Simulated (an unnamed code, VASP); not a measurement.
**Two plane-wave programs on MgZn7O8**

```
CELL_PARAMETERS angstrom
3.28108 0.00011 5.28050
3.28108 -0.00011 -5.28050
-3.28108 5.68281 0.00012
ATOMIC_POSITIONS crystal
Mg 0.16655 0.16691 0.33346
Zn 0.16831 0.16884 0.83418
Zn 0.66673 0.66476 0.33149
Zn 0.66534 0.66586 0.83418
Zn 0.08635 0.58395 0.16662
Zn 0.58266 0.08027 0.16662
Zn 0.08430 0.58359 0.66790
Zn 0.58375 0.08176 0.66551
O 0.35522 0.97822 0.33343
O 0.85812 0.47485 0.33297
O 0.35728 0.97684 0.83346
O 0.85662 0.47618 0.83346
O 0.27377 0.39176 0.16785
O 0.27285 0.39190 0.66475
O 0.77609 0.89408 0.16785
O 0.77406 0.89222 0.66628
```

Alike in both runs: functional PBE; k mesh 6 × 6 × 6; occupations gaussian, width 0.02 eV; no spin polarisation.

The unnamed code relaxed the structure, and its values are those at the end. VASP's run is a single point on that final structure, the one shown.

|  | VASP | unnamed code |
| --- | --- | --- |
| version | VASP 6.6.1 | unnamed code |
| potentials or method | VASP PAW PBE potentials, release 64 (Mg, Zn, O), cutoff 520 eV | scalar-relativistic, plane waves, PAW |
| valence electrons in the cell | 134 | 142 |

|  | VASP | unnamed code | unnamed code less VASP |
| --- | --- | --- | --- |
| gap on the k mesh at the Fermi level (eV) | 1.01 | 1.03 | +0.016 |
| least direct gap on the mesh (eV) | 1.01 | 1.03 | +0.016 |
| pressure (GPa) | 0.7 | 0.0 | -0.70 |
| rms of the force components (eV/Å) | 0.020 | 0.000 | -0.0202 |

The functional is the same, so the differences come from potentials, cutoffs and numerics. VASP's potentials hold 134 valence electrons a cell and the unnamed code's 142, so a difference there can come from the potentials and not from the codes.

Run times:

|  | unnamed code | VASP |
| --- | --- | --- |
| wall time | 136 s | not given |
| run on | 8 threads | 1 core |
| processor | Intel Xeon Platinum 8375C (Ice Lake) | Intel Xeon 6975P-C (Granite Rapids) |
| launch command | `dft run input.yaml --threads 8 --pin off --max-ram 22528MiB --backend cpu --events-out ev --progress --plain --runs-dir out` | `mpirun -np 1 vasp_std > vasp.out` |

Each time is that of a single run on a host shared with other jobs, which can slow it. The unnamed code's time covers its whole relaxation, of 10 steps. The unnamed code was a development build. These times show the scale of the cost.
